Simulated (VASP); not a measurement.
Write the native input for VASP 6.6.1 that does the following.

```yaml
Task: single point
Functional: LDA
Potentials_or_basis: VASP PAW LDA potentials, release 64 (Fe)
Cutoff: 520 eV
k_mesh: 15 × 15 × 10
Occupations: gaussian, width 0.05 eV
Spin: no spin polarisation
Dipole_correction: no
Further_INCAR_settings: ALGO = Normal; EDIFF = 1e-06; NBANDS = 15
```

The structure of Fe lies in POSCAR:

```
Fe
1.0
    2.4818982858      0.0000000000      0.0000000000
   -1.2409491429      2.1493869651      0.0000000000
    0.0000000000      0.0000000000      3.9172856485
Fe
2
Direct
    0.3333333300      0.6666666700      0.2500000000
    0.6666666700      0.3333333300      0.7500000000
```

The input as run:

INCAR

```
SYSTEM = Fe
PREC = Accurate ; ENCUT = 520
EDIFF = 1E-6 ; ISMEAR = 0
SIGMA = 0.05 ; LREAL = .False.
LASPH = .True. ; NELM = 80
ALGO = Normal ; ISIF = 2
LWAVE = .False. ; LCHARG = .False.
NBANDS = 15
```

KPOINTS

```
Automatic mesh
0
Gamma
  15 15 10
  0 0 0
```

Potentials or basis: VASP PAW LDA potentials, release 64 (Fe).

Run with:

```bash
$ cat potpaw_LDA.64/Fe/POTCAR > POTCAR
$ mpirun -np 1 vasp_std > vasp.out
```

It gave:

| Property | Result |
| --- | --- |
| Pressure | -25.8 GPa |
| Band gap on the k mesh | zero (band 8 reaches 7.28 eV, above the bottom of band 9 at 5.57 eV) |

Caveat: the run has no spin polarisation.

Run time: 17 s on 1 thread of Intel(R) Xeon(R) 6975P-C (Granite Rapids), with other jobs on the host, peak memory 0.15 GiB.
